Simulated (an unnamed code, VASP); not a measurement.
# Ni2Ge: VASP beside the unnamed code

The input POSCAR:

```
Ni2Ge
1.0
    0.0000000000      5.0451217414      5.0451217414
    5.0451217414      0.0000000000      5.0451217414
    5.0451217414      5.0451217414      0.0000000000
Ni Ge
4 2
Direct
    0.1250000000      0.1250000000      0.1250000000
    0.6250000000      0.1250000000      0.1250000000
    0.1250000000      0.1250000000      0.6250000000
    0.1250000000      0.6250000000      0.1250000000
    0.0000000000      0.0000000000      0.0000000000
    0.2500000000      0.2500000000      0.2500000000
```

Contents of INCAR.step1:

```
SYSTEM = Ni2Ge
ALGO = Normal
EDIFF = 1E-4
ENCUT = 600
GGA = PE
ISMEAR = 0
KPAR = 4
LASPH = .TRUE.
LCHARG = .FALSE.
LREAL = .FALSE.
LWAVE = .TRUE.
NELM = 80
PREC = Accurate
SIGMA = 0.1
```

The input INCAR.step2:

```
SYSTEM = Ni2Ge
ALGO = Normal
EDIFF = 1E-6
EDIFFG = -0.01
ENCUT = 600
IBRION = 2
ISIF = 3
ISMEAR = 0
ISTART = 1
KPAR = 4
LASPH = .TRUE.
LCHARG = .FALSE.
LMIXTAU = .TRUE.
LREAL = .FALSE.
LWAVE = .FALSE.
METAGGA = R2SCAN
NELM = 80
NSW = 100
PREC = Accurate
SIGMA = 0.1
```

Contents of KPOINTS:

```
k-points
0
G
  6 6 6
  0 0 0
```

Input for the unnamed code:

```yaml
crystal:
  lattice:
    - [0.0, 5.0451217414, 5.0451217414]
    - [5.0451217414, 0.0, 5.0451217414]
    - [5.0451217414, 5.0451217414, 0.0]
  atoms:
    - { symbol: Ni, position: [0.125, 0.125, 0.125] }
    - { symbol: Ni, position: [0.625, 0.125, 0.125] }
    - { symbol: Ni, position: [0.125, 0.125, 0.625] }
    - { symbol: Ni, position: [0.125, 0.625, 0.125] }
    - { symbol: Ge, position: [0.0, 0.0, 0.0] }
    - { symbol: Ge, position: [0.25, 0.25, 0.25] }
basis:
  ecutwfc: 500
kpoints:
  mp_grid: { grid: [6, 6, 6] }
hamiltonian:
  xc: r2scan
scf:
  occupations: { method: gaussian, width: 0.1 }
output:
  forces: true
  stress: true
  eigenvalues: true
relax:
  adjacent_minimum: "off"
  f_tol: 0.01
  max_steps: 80
  cell: { stress_tol: 0.05 }
```

Alike in both runs: task relaxation of cell and atoms; functional r2SCAN; k mesh 6 × 6 × 6; occupations gaussian, width 0.1 eV; no spin polarisation.

```csv
,VASP,unnamed code
version,VASP 6.6.1,unnamed code
potentials or method,"VASP PAW PBE potentials, release 64 (Ni, Ge_d)","scalar-relativistic, plane waves, PAW"
plane-wave cutoff (eV),600,500
valence electrons in the cell,68,100
```

The unnamed code gave:

* gap on the k mesh at the Fermi level, each at its own relaxed structure (eV): none
* relaxed volume (Å³/atom): 43.13
* relaxed length of the cell vector where the two differ most in proportion (Å): 7.153

Estimate VASP's values.

gap on the k mesh at the Fermi level, each at its own relaxed structure (eV): none; relaxed volume (Å³/atom): 43.26; relaxed length of the cell vector where the two differ most in proportion (Å): 7.160.

VASP's potentials were made for PBE, not for r2SCAN. A gap of «none» marks a metal or a gap that the smearing closes. VASP's potentials hold 68 valence electrons a cell and the unnamed code's 100, so a difference there can come from the potentials and not from the codes.

Run times:

|  | VASP | unnamed code |
| --- | --- | --- |
| wall time | not given | 170 s |
| run on | 4 cores (one MPI rank each) | 1 thread |
| processor | virtual AMD Turin | Arm Neoverse V2 |
| launch command | `mpirun -np 4 vasp_std > vasp.out` | `dft run input.yaml --threads 1 --pin off --max-ram 3072MiB --backend cpu --events-out ev --progress --plain --runs-dir out` |

Each run was timed once on a shared host, so it is rough. The unnamed code's time covers its whole relaxation, of 4 steps. The unnamed code was a development build.
